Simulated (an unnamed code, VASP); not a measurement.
# P: VASP beside the unnamed code

```
P
1.0
     3.35640    0.00000    0.00000
    -1.67820    2.90673    0.00000
     0.00000    0.00000   11.94061
P
9
Cartesian
  0.8391 1.4534 0.7132
  1.6782 0.0000 8.6736
  -0.8391 1.4534 4.6934
  0.8391 1.4534 7.2472
  1.6782 0.0000 3.2670
  -0.8391 1.4534 11.2274
  0.0000 0.0000 5.9703
  0.0000 0.0000 1.9901
  0.0000 0.0000 9.9505
```

Alike in both runs: task relaxation of cell and atoms; functional PBE; k mesh 6 × 6 × 2; occupations gaussian, width 0.1 eV; no spin polarisation.

|  | VASP | unnamed code |
| --- | --- | --- |
| version | VASP 6.6.1 | unnamed code |
| potentials or method | VASP PAW PBE potentials, release 64 (P) | scalar-relativistic, plane waves, PAW |
| plane-wave cutoff (eV) | 600 | 420 |
| valence electrons in the cell | 45 | 45 |

```tsv
	VASP	unnamed code	unnamed code less VASP
gap on the k mesh at the Fermi level, each at its own relaxed structure (eV)	none	none	-
relaxed volume (Å³/atom)	16.37	16.38	+0.017
relaxed length of the cell vector where the two differ most in proportion (Å)	14.065	14.073	+0.0082
```

A gap of «none» marks a metal or a gap that the smearing closes.

The k mesh is coarse, so the values compare programs but aren't converged. Noted on VASP's run: the volume moved by over 15 %.

Time and hardware:

- unnamed code: 36 s of wall time on 1 thread of an Arm Neoverse V2, started by `dft run input.yaml --threads 1 --pin off --max-ram 2560MiB --backend cpu --events-out ev --progress --plain --runs-dir out`.

Each run was timed once on a host shared with other jobs, which can slow it. The unnamed code's time covers its whole relaxation, of 9 steps. The unnamed code was a development build. These times show the scale of the cost.
